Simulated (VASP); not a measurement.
Set up this calculation in VASP 6.6.1, as the native input.

```
Task                   : single point
Functional             : LDA
Potentials or basis    : VASP PAW LDA potentials, release 64 (Mn_pv, O)
Cutoff                 : 520 eV
k mesh                 : 11 × 11 × 6
Occupations            : fermi-dirac, width 0.03 eV
Spin                   : no spin polarisation
Dipole correction      : no
Further INCAR settings : ALGO = Normal; EDIFF = 1e-06; NBANDS = 20
```

The structure of MnO2 lies in POSCAR:

```
MnO2
1.0
    2.6737290748      0.0000000000      0.0000000000
   -1.3368645374      2.3155173016      0.0000000000
    0.0000000000      0.0000000000      4.3068408523
Mn O
1 2
Direct
    0.0000000000      0.0000000000      0.5000000000
    0.6666666667      0.3333333333      0.2937074300
    0.3333333333      0.6666666667      0.7062925700
```

The input as run:

INCAR

```
PREC = Accurate ; ENCUT = 520
EDIFF = 1E-6 ; ISMEAR = -1
SIGMA = 0.03 ; LREAL = False
LASPH = True ; NELM = 80
ALGO = Normal ; ISIF = 2
LWAVE = False ; LCHARG = False
NBANDS = 20
```

KPOINTS

```
Automatic mesh
0
Gamma
  11 11 6
```

Potentials or basis: VASP PAW LDA potentials, release 64 (Mn_pv, O).

Command:

```bash
$ cat potpaw_LDA.64/Mn_pv/POTCAR potpaw_LDA.64/O/POTCAR > POTCAR
$ mpirun -np 1 vasp_std > vasp.out
```

It gave:

```yaml
Pressure: 37.8 GPa
Largest_force: 2.908 eV/Å
Band_gap_on_the_k_mesh: zero (an odd number of electrons rules out a gap without spin polarisation)
```

Caveat: the cell stands under pressure; an odd number of electrons without spin polarisation forces a metal; a magnetic or distorted state may lie lower; the run has no spin polarisation; semilocal functionals often make such compounds metallic where correlation or magnetic order opens a gap, which also shifts bond lengths.

Run time: 26 s on 1 thread of AMD EPYC 7R13 Processor (Zen 3) (shared host), peak memory 0.12 GiB.
